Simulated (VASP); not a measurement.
Set up this calculation in VASP 6.6.1, as the native input.

| Item | Value |
| --- | --- |
| Task | electric field gradients |
| Functional | PBEsol |
| Potentials or basis | VASP PAW PBE potentials, release 64 (Ga_d) |
| Cutoff | 400 eV |
| k mesh | 14 × 14 × 11 |
| Occupations | fermi-dirac, width 0.03 eV |
| Spin | no spin polarisation |
| Dipole correction | no |
| Further INCAR settings | ALGO = Normal; EDIFF = 1e-08; NBANDS = 20 |

The structure of Ga lies in POSCAR:

```
Ga
1.0
    1.3830000000     -4.0265000000      0.0000000000
    1.3830000000      4.0265000000      0.0000000000
   -0.1174500000      0.0000000000      3.3632293000
Ga
2
Direct
    0.8690000000      0.1310000000      0.2500000000
    0.1310000000      0.8690000000      0.7500000000
```

This cell differs from its parent crystal: zz strain of +1 %.

One way to write it, as run:

INCAR

```
PREC = Accurate
ENCUT = 400
EDIFF = 1E-8
ISMEAR = -1
SIGMA = 0.03
LREAL = False
LASPH = True
NELM = 120
ALGO = Normal
ISIF = 2
LWAVE = False
LCHARG = False
GGA = PS
LEFG = True
NBANDS = 20
GGA_COMPAT = False
```

KPOINTS

```
regular mesh
0
Gamma
  14 14 11
```

Potentials or basis: VASP PAW PBE potentials, release 64 (Ga_d).

Launch:

```console
$ cat potpaw_PBE.64/Ga_d/POTCAR > POTCAR
$ mpirun -np 1 vasp_std > vasp.out
```

It gave:

| Property | Result |
| --- | --- |
| Pressure | -2.8 GPa |
| Largest force | 0.167 eV/Å |
| Band gap on the k mesh | zero (bands 13 and 14 overlap by 7.82 eV) |
| Largest electric field gradient by atom | Ga +25.2 V/Å² |

Caveat: the cell differs from its parent crystal (zz strain of +1 %); without QUAD_EFG the Cq values of the log hold for a quadrupole moment of 1 mb, not for the nuclei; the PAW data sets were made with another functional, which shifts forces and pressure a little.

Run time: 3.9 min on 1 thread of Intel(R) Xeon(R) Platinum 8259CL CPU @ 2.50GHz (Skylake/Cascade Lake) (shared host), peak memory 0.34 GiB.
